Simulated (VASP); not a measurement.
Set up this calculation in VASP 6.6.1, as the native input.

```
Task                   : single point
Functional             : r2SCAN
Potentials or basis    : VASP PAW PBE potentials, release 64 (Rh_pv)
Cutoff                 : 550 eV
k mesh                 : 20 × 20 × 14
Occupations            : gaussian, width 0.1 eV
Spin                   : no spin polarisation
Dipole correction      : no
Further INCAR settings : ALGO = Normal; EDIFF = 1e-06; NBANDS = 22
```

Rh:

```xyz
2
Lattice="1.9190 1.9190 0.0000 -1.9190 1.9190 0.0000 0.0000 0.0000 3.8379" Properties=species:S:1:pos:R:3 pbc="T T T"
Rh    0.0000    0.0000    0.0000
Rh    0.0000    1.9190    1.9190
```

This cell differs from its parent crystal: equal strain along all axes, cell held: +1.0 %.

These files were run (other wordings do the same):

POSCAR

```
Rh
1.0
    1.9189714205      1.9189714205      0.0000000000
   -1.9189714205      1.9189714205      0.0000000000
    0.0000000000      0.0000000000      3.8379428411
Rh
2
Direct
    0.0000000000      0.0000000000      0.0000000000
    0.5000000000      0.5000000000      0.5000000000
```

INCAR.step1

```
PREC     = Accurate       # precision mode
ENCUT    = 550            # plane-wave cutoff, eV
ISMEAR   = 0              # smearing method
SIGMA    = 0.1            # smearing width, eV
LREAL    = F              # projectors in reciprocal space
LASPH    = T              # aspherical terms in the spheres
NELM     = 120            # most SCF steps
NBANDS   = 22             # bands
GGA      = PE             # functional
ALGO     = Normal         # electronic algorithm
EDIFF    = 1E-5           # SCF threshold, eV
LWAVE    = T              # write WAVECAR
LCHARG   = F              # write CHGCAR
GGA_COMPAT= F
```

INCAR.step2

```
PREC     = Accurate       # precision mode
ENCUT    = 550            # plane-wave cutoff, eV
EDIFF    = 1E-6           # SCF threshold, eV
ISMEAR   = 0              # smearing method
SIGMA    = 0.1            # smearing width, eV
LREAL    = F              # projectors in reciprocal space
LASPH    = T              # aspherical terms in the spheres
NELM     = 120            # most SCF steps
ALGO     = Normal         # electronic algorithm
ISIF     = 2              # what is computed and relaxed
LWAVE    = F              # write WAVECAR
LCHARG   = F              # write CHGCAR
METAGGA  = R2SCAN         # meta-GGA
LMIXTAU  = T            
NBANDS   = 22             # bands
ISTART   = 1            
GGA_COMPAT= F
```

KPOINTS

```
Automatic mesh
0
Gamma
  20 20 14
```

Potentials or basis: VASP PAW PBE potentials, release 64 (Rh_pv).

Launch:

```bash
$ cat potpaw_PBE.64/Rh_pv/POTCAR > POTCAR
$ cp INCAR.step1 INCAR
$ mpirun -np 1 vasp_std > vasp.out
$ cp INCAR.step2 INCAR
$ mpirun -np 1 vasp_std > vasp.out
```

It gave:

| Quantity | Value |
| --- | --- |
| Pressure | -6.8 GPa |
| Band gap on the k mesh | zero (bands 15 and 16 overlap by 2.42 eV) |

Caveat: the cell differs from its parent crystal (equal strain along all axes, cell held: +1.0 %); the cell stands under tension; the PAW data sets were made with another functional, which shifts forces and pressure a little.

Wall time 23 min on 1 thread of Oxide Virtual Turin-like Processor, with other jobs on the host, peak memory 0.34 GiB.
